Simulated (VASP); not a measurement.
Crystal: Al3Si2F.

```
CELL_PARAMETERS angstrom
4.04151 0.00000 0.00000
-2.02075 3.50005 0.00000
0.00000 0.00000 6.42558
ATOMIC_POSITIONS crystal
Al 0.66667 0.33333 0.48513
Al 0.66667 0.33333 0.05273
Al 0.00000 0.00000 0.93283
Si 0.33333 0.66667 0.72526
Si 0.33333 0.66667 0.26339
F 0.00000 0.00000 0.54066
```

The cell was generated, and may not be a known phase.

```yaml
Program: VASP 6.6.1
Task: relaxation of cell and atoms
Functional: PBE
Potentials_or_basis: VASP PAW PBE potentials, release 64 (Al, Si, F)
Cutoff: 600 eV
k_mesh: 3 × 3 × 2
Occupations: gaussian, width 0.15 eV
Spin: no spin polarisation
```

At the start: pressure 6.0 GPa; volume 15.15 Å³/atom.

Task: Where does the relaxation end?

Result: Over 14 steps the energy falls by 249.2 meV/atom and the volume is 15.70 Å³/atom (+3.6 %); space group P3m1 (No. 156, to 0.1 Å) before and after.

The path:
```tsv
step	energy change (eV)	largest force (eV/Å)	pressure (GPa)	volume (Å³)
1	0.0000	0.9636	6.04	90.89
2	-0.3983	0.7688	-1.18	98.48
3	-0.4275	0.7836	-2.66	100.62
4	-0.4443	0.8623	-4.96	104.92
5	-0.8579	1.4218	-4.30	101.92
6	-0.9875	3.3738	0.45	96.98
7	-1.0417	2.4352	-2.26	99.13
8	-1.3193	1.6536	0.72	95.79
9	-1.3275	1.4355	1.82	94.95
10	-1.4715	0.3918	0.00	95.65
11	-1.4825	0.2482	-0.49	95.93
12	-1.4888	0.1452	-0.44	95.47
13	-1.4928	0.0636	-0.27	94.70
14	-1.4952	0.0747	0.09	94.19
```

Final structure:
```cif
data_structure
_symmetry_space_group_name_H-M 'P 1'
_symmetry_Int_Tables_number 1
_cell_length_a 4.5632
_cell_length_b 4.5632
_cell_length_c 5.2229
_cell_angle_alpha 90.000
_cell_angle_beta 90.000
_cell_angle_gamma 120.000
_cell_volume 94.19
loop_
_atom_site_label
_atom_site_type_symbol
_atom_site_fract_x
_atom_site_fract_y
_atom_site_fract_z
_atom_site_occupancy
Al1 Al 0.66667 0.33333 0.54449 1
Al2 Al 0.66667 0.33333 0.05148 1
Al3 Al 0.00000 0.00000 0.88776 1
Si1 Si 0.33333 0.66667 0.71924 1
Si2 Si 0.33333 0.66667 0.26224 1
F1 F 0.00000 0.00000 0.53479 1
```

Caveat: the k points lie up to 0.60 Å⁻¹ apart in the final cell, too coarse for converged energies and pressures of a metal; the highest band is partly filled, so the run has too few bands; a cell axis changed by over 15 % at a fixed basis, so the end point is rough; the relaxation stopped at a loose force limit of 0.08 eV/Å, so its end isn't a converged minimum.

Run time: the PBE cell relaxation behind this (6 atoms in its input) took 3.4 min of wall time on one MPI rank of Intel Xeon 8481C. Launch command: `mpirun -np 1 vasp_std > vasp.out`. The host was shared with other jobs, which can slow a run.
